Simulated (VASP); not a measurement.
Ba: single point with PBEsol+D3(BJ)

Ba:

```
CELL_PARAMETERS angstrom
3.99960 0.00000 0.00000
0.00000 3.99960 0.00000
0.00000 0.00000 3.60550
ATOMIC_POSITIONS crystal
Ba 0.50000 0.50000 0.50000
```

```json
{"Program": "VASP 6.6.1", "Task": "single point", "Functional": "PBEsol", "Dispersion": "D3(BJ)", "Potentials or basis": "VASP PAW PBE potentials, release 64 (Ba_sv)", "Cutoff": "500 eV", "k mesh": "6 × 6 × 7", "Occupations": "gaussian, width 0.1 eV", "Spin": "no spin polarisation"}
```

```json
{
 "Pressure": "-0.9 GPa",
 "Band gap on the k mesh": "zero (bands 5 and 6 overlap by 0.41 eV)",
 "Dispersion energy per atom": "-0.276 eV"
}
```

Stress tensor (GPa, compression positive):
```
-2.27  0.00  0.00
 0.00 -2.27  0.00
 0.00  0.00  1.83
```

Levels at points of the mesh, in eV from the Fermi level:
| k point | band 1 | band 2 | band 3 | band 4 | band 5 | band 6 | band 7 | band 8 | band 9 | band 10 |
| --- | --- | --- | --- | --- | --- | --- | --- | --- | --- | --- |
| (0.00, 0.00, 0.00) | -29.09 | -13.93 | -13.93 | -13.56 | -2.62 | -0.12 | -0.07 | 4.70 | 5.54 | 5.54 |
| (0.50, 0.00, 0.00) | -29.04 | -14.59 | -13.86 | -13.51 | -0.84 | 0.36 | 0.79 | 2.49 | 3.65 | 5.75 |
| (0.50, 0.50, 0.00) | -28.99 | -14.49 | -14.49 | -13.46 | -1.03 | 0.30 | 3.32 | 3.32 | 4.04 | 4.04 |

It took 16 s on 1 thread of Intel Xeon 8481C, on a shared host, peak memory 0.18 GiB.

Caveat: the PAW data sets were made with another functional, which shifts forces and pressure a little; spin-orbit coupling is left out, which moves the levels of the heavy elements.
